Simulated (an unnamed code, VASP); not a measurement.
# One calculation of GaP, two programs

The input INCAR:

```
PREC = Accurate ; ENCUT = 520
EDIFF = 1E-6 ; ISMEAR = 0
SIGMA = 0.05 ; LREAL = False
LASPH = True ; NELM = 60
ALGO = Normal ; ISIF = 2
LWAVE = False ; LCHARG = False
GGA = PE ; NBANDS = 26
```

The input KPOINTS:

```
regular mesh
0
Gamma
  9 9 9
```

POSCAR

```
GaP
1.0
    1.9165577450      1.1065251300      6.6100798920
   -1.9165577450      1.1065251300      6.6100798920
    0.0000000000     -2.2130502600      6.6100798920
Ga P
2 2
Direct
    0.4355841032      0.4355841032      0.4355841032
    0.5644158968      0.5644158968      0.5644158968
    0.0575077006      0.0575077006      0.0575077006
    0.9424922994      0.9424922994      0.9424922994
```

Input for the unnamed code:

```yaml
crystal:
  lattice:
    - [1.916557745, 1.10652513, 6.610079892]
    - [-1.916557745, 1.10652513, 6.610079892]
    - [0.0, -2.21305026, 6.610079892]
  atoms:
    - { symbol: Ga, position: [0.4355841032, 0.4355841032, 0.4355841032] }
    - { symbol: Ga, position: [0.5644158968, 0.5644158968, 0.5644158968] }
    - { symbol: P, position: [0.0575077006, 0.0575077006, 0.0575077006] }
    - { symbol: P, position: [0.9424922994, 0.9424922994, 0.9424922994] }
basis:
  ecutwfc: 420
kpoints:
  mp_grid: { grid: [9, 9, 9] }
hamiltonian:
  xc: pbe
  pseudopotentials: { kind: paw, paw: { folder: soft_1 } }
scf:
  occupations: { method: gaussian, width: 0.05 }
output:
  forces: true
  stress: true
  eigenvalues: true
  write_density: true
  write_potential: true
  elf: true
  volumetric_format: npy
```

Alike in both runs: task single point; functional PBE; k mesh 9 × 9 × 9; occupations gaussian, width 0.05 eV; no spin polarisation.

|  | VASP | unnamed code |
| --- | --- | --- |
| version | VASP 6.6.1 | unnamed code |
| potentials or method | VASP PAW PBE potentials, release 64 (Ga_d, P) | scalar-relativistic, plane waves, PAW |
| plane-wave cutoff (eV) | 520 | 420 |
| valence electrons in the cell | 36 | 36 |

```csv
,VASP,unnamed code,unnamed code less VASP
gap on the k mesh at the Fermi level (eV),0.76,0.76,-0.006
least direct gap on the mesh (eV),1.06,1.06,-0.004
pressure (GPa),-0.2,-0.1,+0.05
"traceless stress, the component that is largest in VASP (GPa)",-4.76,-4.71,+0.054
rms of the force components (eV/Å),0.198,0.186,-0.0113
```

Atom by atom the forces differ by 0.013 eV/Å (rms over components).

Time and hardware:

|  | unnamed code | VASP |
| --- | --- | --- |
| wall time | 13 s | not given |
| run on | 1 thread | 1 core |
| processor | Intel Xeon Platinum 8259CL (Skylake/Cascade Lake) | AMD EPYC 9R14 (Zen 4) |
| launch command | `dft run input.yaml --threads 1 --pin off --max-ram 2048MiB --backend cpu --events-out ev --progress --plain --runs-dir out` | `mpirun -np 1 vasp_std > vasp.out` |

Each time is that of a single run on a shared host, so it is rough. A time includes anything else that the run computed. The unnamed code was a development build. These times show the scale of the cost.
